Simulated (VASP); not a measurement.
# CdTe6 (Pm-3m) in VASP: single point with PBE

Aim: the single point of CdTe6 with PBE.

Program: VASP 6.6.1. These are calculated values, not measurements. Logs are shortened: lines on timing, memory, paths and dates and some standing lists are left out, and cuts for length are marked.

**1. The cell of the first run**

Symmetry: Pm-3m, No. 221, cubic system. Conventional cell: a = 7.453 Å, b = 7.453 Å, c = 7.453 Å, α = 90.00°, β = 90.00°, γ = 90.00°. Within 3.6 Å of Te (site symmetry 4mm) lie 5 Te at 2.71 to 3.36 Å.

The cell was generated, and may not be a known phase.

**2. Single point, PBE**

Input file INCAR:

```
SYSTEM = CdTe6
ALGO     = Normal         ! electronic algorithm
EDIFF    = 1E-6           ! SCF threshold, eV
ENCUT    = 500            ! plane-wave cutoff, eV
GGA      = PE             ! functional
GGA_COMPAT= .FALSE.      
ISIF     = 2              ! what is computed and relaxed
ISMEAR   = 0              ! smearing method
LASPH    = .TRUE.         ! aspherical terms in the spheres
LCHARG   = .TRUE.         ! write CHGCAR
LELF     = .TRUE.         ! ELF
LREAL    = .FALSE.        ! projectors in reciprocal space
LVHAR    = .TRUE.       
LWAVE    = .FALSE.        ! write WAVECAR
NBANDS   = 33             ! bands
NELM     = 120            ! most SCF steps
PREC     = Accurate       ! precision mode
SIGMA    = 0.2            ! smearing width, eV
```

Input file KPOINTS:

```
k-points
0
G
  3 3 3
  0 0 0
```

Input file POSCAR:

```
CdTe6
1.0
    7.4533583450      0.0000000000      0.0000000000
    0.0000000000      7.4533583450      0.0000000000
    0.0000000000      0.0000000000      7.4533583450
Cd Te
1 6
Direct
    0.5000000000      0.5000000000      0.5000000000
    0.0000000000      0.0000000000      0.6814986678
    0.0000000000      0.0000000000      0.3185013322
    0.0000000000      0.6814986678      0.0000000000
    0.0000000000      0.3185013322      0.0000000000
    0.3185013322      0.0000000000      0.0000000000
    0.6814986678      0.0000000000      0.0000000000
```

Potentials or basis: VASP PAW PBE potentials, release 64 (Cd, Te).

Run with:

```
> cat potpaw_PBE.64/Cd/POTCAR potpaw_PBE.64/Te/POTCAR > POTCAR
> mpirun -np 1 vasp_std > vasp.out
```

OUTCAR:

```text
SYSTEM = CdTe6
   EDIFF = 1E-6
   ENCUT = 500
   GGA = PE
   ISIF = 2
   ISMEAR = 0
   LASPH = .TRUE.
   LREAL = .FALSE.
   NELM = 120
   PREC = Accurate

 ion  position               nearest neighbor table
   1  0.500  0.500  0.500-
   2  0.000  0.000  0.681-   3 2.71   4 3.36   5 3.36   6 3.36   7 3.36
   3  0.000  0.000  0.319-   2 2.71   4 3.36   5 3.36   6 3.36   7 3.36
   4  0.000  0.681  0.000-   5 2.71   3 3.36   2 3.36   6 3.36   7 3.36
   5  0.000  0.319  0.000-   4 2.71   3 3.36   2 3.36   6 3.36   7 3.36
   6  0.319  0.000  0.000-   7 2.71   3 3.36   4 3.36   5 3.36   2 3.36
   7  0.681  0.000  0.000-   6 2.71   3 3.36   4 3.36   5 3.36   2 3.36

  LATTYP: Found a simple cubic cell.
 ALAT       =     7.4533583450

  Lattice vectors:

 A1 = (   7.4533583450,   0.0000000000,   0.0000000000)
 A2 = (   0.0000000000,   7.4533583450,   0.0000000000)
 A3 = (   0.0000000000,   0.0000000000,   7.4533583450)

Analysis of symmetry for initial positions (statically):
=====================================================================
 Subroutine PRICEL returns:
 Original cell was already a primitive cell.

 Routine SETGRP: Setting up the symmetry group for a
 simple cubic supercell.

 Subroutine GETGRP returns: Found 48 space group operations
 (whereof 48 operations were pure point group operations)
 out of a pool of 48 trial point group operations.

The static configuration has the point symmetry O_h .

Analysis of symmetry for dynamics (positions and initial velocities):
=====================================================================
 Subroutine PRICEL returns:
 Original cell was already a primitive cell.

 Routine SETGRP: Setting up the symmetry group for a
 simple cubic supercell.

 Subroutine GETGRP returns: Found 48 space group operations
 (whereof 48 operations were pure point group operations)
 out of a pool of 48 trial point group operations.

The dynamic configuration has the point symmetry O_h .

 Subroutine INISYM returns: Found 48 space group operations
 (whereof 48 operations are pure point group operations),
 and found     1 'primitive' translations

----------------------------------------------------------------------------------------

                                     Primitive cell

  volume of cell :     414.0531

  direct lattice vectors                    reciprocal lattice vectors
     7.453358345  0.000000000  0.000000000     0.134167707  0.000000000  0.000000000
     0.000000000  7.453358345  0.000000000     0.000000000  0.134167707  0.000000000
     0.000000000  0.000000000  7.453358345     0.000000000  0.000000000  0.134167707

  length of vectors
     7.453358345  7.453358345  7.453358345     0.134167707  0.134167707  0.134167707

  position of ions in fractional coordinates (direct lattice)
     0.500000000  0.500000000  0.500000000
     0.000000000  0.000000000  0.681498668
     0.000000000  0.000000000  0.318501332
     0.000000000  0.681498668  0.000000000
     0.000000000  0.318501332  0.000000000
     0.318501332  0.000000000  0.000000000
     0.681498668  0.000000000  0.000000000

  ion indices of the primitive-cell ions
   primitive index   ion index
                 1           1
                 2           2
                 3           3
                 4           4
                 5           5
                 6           6
                 7           7

----------------------------------------------------------------------------------------

 KPOINTS: k-points

Automatic generation of k-mesh.
 Grid dimensions read from file:
 generate k-points for:    3    3    3

 Generating k-lattice:

  Cartesian coordinates                     Fractional coordinates (reciprocal lattice)
     0.044722569  0.000000000  0.000000000     0.333333333  0.000000000  0.000000000
     0.000000000  0.044722569  0.000000000     0.000000000  0.333333333  0.000000000
     0.000000000  0.000000000  0.044722569     0.000000000  0.000000000  0.333333333

  Length of vectors
     0.044722569  0.044722569  0.044722569

  Shift w.r.t. Gamma in fractional coordinates (k-lattice)
     0.000000000  0.000000000  0.000000000

 Subroutine IBZKPT returns following result:
 ===========================================

 Found      4 irreducible k-points:

 Following reciprocal coordinates:
            Coordinates               Weight
  0.000000  0.000000  0.000000      1.000000
  0.333333  0.000000  0.000000      6.000000
  0.333333  0.333333  0.000000     12.000000
  0.333333  0.333333  0.333333      8.000000
   k-points           NKPTS =      4   k-points in BZ     NKDIM =      4   number of bands    NBANDS=     33
   number of dos      NEDOS =    301   number of ions     NIONS =      7
   total plane-waves  NPLWV = 157464
   dimension x,y,z NGX =    54 NGY =   54 NGZ =   54
   dimension x,y,z NGXF=   108 NGYF=  108 NGZF=  108
   ions per type =               1   6
   NGX,Y,Z   is equivalent  to a cutoff of  12.04, 12.04, 12.04 a.u.
   NGXF,Y,Z  is equivalent  to a cutoff of  24.09, 24.09, 24.09 a.u.
 SYSTEM =  CdTe6
   PREC   = accura    normal or accurate (medium, high low for compatibility)
   ISTART =      0    job   : 0-new  1-cont  2-samecut
   ICHARG =      2    charge: 1-file 2-atom 10-const
   ISPIN  =      1    spin polarized calculation?
   LNONCOLLINEAR =      F non collinear calculations
   LSORBIT =      F    spin-orbit coupling
   LASPH  =      T    aspherical Exc in radial PAW
   ENCUT  =  500.0 eV  36.75 Ry    6.06 a.u.  13.59 13.59 13.59*2*pi/ulx,y,z
   NELM   =    120;   NELMIN=  2; NELMDL= -5     # of ELM steps
   EDIFF  = 0.1E-05   stopping-criterion for ELM
   LREAL  =      F    real-space projection
   EDIFFG = 0.1E-04   stopping-criterion for IOM
   NSW    =      0    number of steps for IOM
   IBRION =     -1    ionic relax: 0-MD 1-quasi-New 2-CG
   NFREE  =      0    steps in history (QN), initial steepest desc. (CG)
   ISIF   =      2    stress and relaxation
   ISYM   =      2    0-nonsym 1-usesym 2-fastsym
   POTIM  = 0.5000    time-step for ionic-motion
   TEBEG  =    0.0;   TEEND  =   0.0 temperature during run
   PSTRESS=    0.0 pullay stress
   NELECT =      48.0000    total number of electrons
   NUPDOWN=      -1.0000    fix difference up-down
   EMIN   =  10.00;   EMAX   =-10.00  energy-range for DOS
   EFERMI =   0.00;   METHOD = LEGACY
   ISMEAR =     0;   SIGMA  =   0.20  broadening in eV -4-tet -1-fermi 0-gaus
   EFERMI_NEDOS =   21; number of points for ismear=-14 and -15
   IALGO  =     38    algorithm
   IMIX   =      4    mixing-type and parameters
     AMIX     =   0.40;   BMIX     =  1.00
     AMIX_MAG =   1.60;   BMIX_MAG =  1.00
  volume/ion in A,a.u.               =      59.15       399.17
  Fermi-wavevector in a.u.,A,eV,Ry     =   0.798246  1.508466  8.669580  0.637196
  Thomas-Fermi vector in A             =   1.905119
   LORBIT       =      0    0 simple, 1 ext, 2 COOP (PROOUT), +10 PAW based schemes
   GGA     = PE    functional components
   LHFCALC =     F    Hartree Fock is set to
   AEXX    =    0.0000 exact exchange contribution
   IVDW    =     0    specifies the selected vdW correction
   LEPSILON=     F    determine dielectric tensor
   LRPA    =     F    only Hartree local field effects (RPA)
 non-spin polarized calculation
 Gauss-broadening in eV      SIGMA  =   0.20
  energy-cutoff  :      500.00
  volume of cell :      414.05
 maximum number of plane-waves:     10543
 NGX is ok and might be reduce to    54
   NGX = 27   NGY = 27   NGZ = 27

 number of electron      47.9999990 magnetization

 Free energy of the ion-electron system (eV)
  ---------------------------------------------------
  ext. energy  EPLUGINS =         0.00000000
  ---------------------------------------------------
  free energy    TOTEN  =       -17.14282458 eV

  energy without entropy =      -17.14139765  energy(sigma->0) =      -17.14211112

 E-fermi :   0.7398     XC(G=0):  -6.3341

 val. band max:        0.2894465982   @ k =   0.3333   0.3333   0.3333
 cond. band min:       1.2002822392   @ k =   0.3333   0.3333   0.3333
 fundamental gap:      0.9108356410
 Fermi energy:         0.7398102808

 k-point     1 :       0.0000    0.0000    0.0000
  band No.  band energies     occupation
      1     -12.1880      2.00000
      2     -10.8883      2.00000
      3     -10.8883      2.00000
      4      -9.2586      2.00000
      5      -9.2586      2.00000
      6      -9.2586      2.00000
[... 25 lines left out ...]
     32       4.7463      0.00000
     33       4.7463      0.00000

 k-point     2 :       0.3333    0.0000    0.0000
  band No.  band energies     occupation
      1     -12.0497      2.00000
      2     -11.1985      2.00000
      3     -10.8881      2.00000
      4      -9.2554      2.00000
      5      -9.2554      2.00000
      6      -9.0932      2.00000
[... 25 lines left out ...]
     32       4.5239      0.00000
     33       4.5239      0.00000

 k-point     3 :       0.3333    0.3333    0.0000
  band No.  band energies     occupation
      1     -11.8905      2.00000
      2     -11.2297      2.00000
      3     -11.1295      2.00000
      4      -9.6451      2.00000
      5      -9.2521      2.00000
      6      -8.4794      2.00000
[... 25 lines left out ...]
     32       4.1926      0.00000
     33       4.5692      0.00000

 k-point     4 :       0.3333    0.3333    0.3333
  band No.  band energies     occupation
      1     -11.7134      2.00000
      2     -11.2288      2.00000
      3     -11.2288      2.00000
      4     -10.3268      2.00000
      5      -8.4781      2.00000
      6      -8.4781      2.00000
[... 25 lines left out ...]
     32       4.5106      0.00000
     33       4.5106      0.00000

------------------------ aborting loop because EDIFF is reached ----------------------------------------

  FORCE on cell =-STRESS in cart. coord.  units (eV):
  Direction    XX          YY          ZZ          XY          YZ          ZX
  --------------------------------------------------------------------------------------
  -------------------------------------------------------------------------------------
  Total        0.2766755      0.2766755      0.2766755     -0.0000000     -0.0000000      0.0000000
  in kB        1.0705952      1.0705952      1.0705952     -0.0000000     -0.0000000      0.0000000
  external PRESSURE =       1.0705952 kB  Pullay stress =       0.0000000 kB

 VOLUME and BASIS-vectors are now :
 -----------------------------------------------------------------------------
  energy-cutoff  :      500.00
  volume of cell :      414.05
      direct lattice vectors                 reciprocal lattice vectors
     7.453358345  0.000000000  0.000000000     0.134167707  0.000000000  0.000000000
     0.000000000  7.453358345  0.000000000     0.000000000  0.134167707  0.000000000
     0.000000000  0.000000000  7.453358345     0.000000000  0.000000000  0.134167707

 POSITION                                       TOTAL-FORCE (eV/Angst)
 -----------------------------------------------------------------------------------
      3.72668      3.72668      3.72668         0.000000     -0.000000     -0.000000
      0.00000      0.00000      5.07945         0.000000      0.000000      0.029878
      0.00000      0.00000      2.37390        -0.000000      0.000000     -0.029878
      0.00000      5.07945      0.00000         0.000000      0.029878     -0.000000
      0.00000      2.37390      0.00000         0.000000     -0.029878      0.000000
      2.37390      0.00000      0.00000        -0.029878     -0.000000      0.000000
      5.07945      0.00000      0.00000         0.029878      0.000000     -0.000000
 -----------------------------------------------------------------------------------
    total drift:                                0.000000     -0.000000      0.000000

  FREE ENERGIE OF THE ION-ELECTRON SYSTEM (eV)
  ---------------------------------------------------
  free  energy   TOTEN  =       -17.1428245847 eV

  energy  without entropy=      -17.1413976513  energy(sigma->0) =      -17.14211112
```

Wall time 2 min (1 thread of Intel Xeon 8481C, shared host); peak memory 0.41 GiB.

What came out:

```yaml
Free_energy: -17.1428 eV
Pressure: 0.1 GPa
Largest_force: 0.030 eV/Å
Band_gap_on_the_k_mesh: 0.91 eV
```

Forces on the atoms (eV/Å):
```
Cd   0.000  0.000  0.000
Te   0.000  0.000  0.030
Te   0.000  0.000 -0.030
Te   0.000  0.030  0.000
Te   0.000 -0.030  0.000
Te  -0.030  0.000  0.000
Te   0.030  0.000  0.000
```

Levels at points of the mesh, in eV from the valence-band top:
| k point | band 21 | band 22 | band 23 | band 24 | band 25 | band 26 | band 27 | band 28 |
| --- | --- | --- | --- | --- | --- | --- | --- | --- |
| (0.00, 0.00, 0.00) | -1.52 | -1.36 | -1.36 | -0.53 | 2.11 | 2.11 | 2.11 | 2.17 |

Caveat: spin-orbit coupling is left out, which moves the levels of the heavy elements; an odd mesh through Γ misses points on the zone boundary, where band edges can lie.
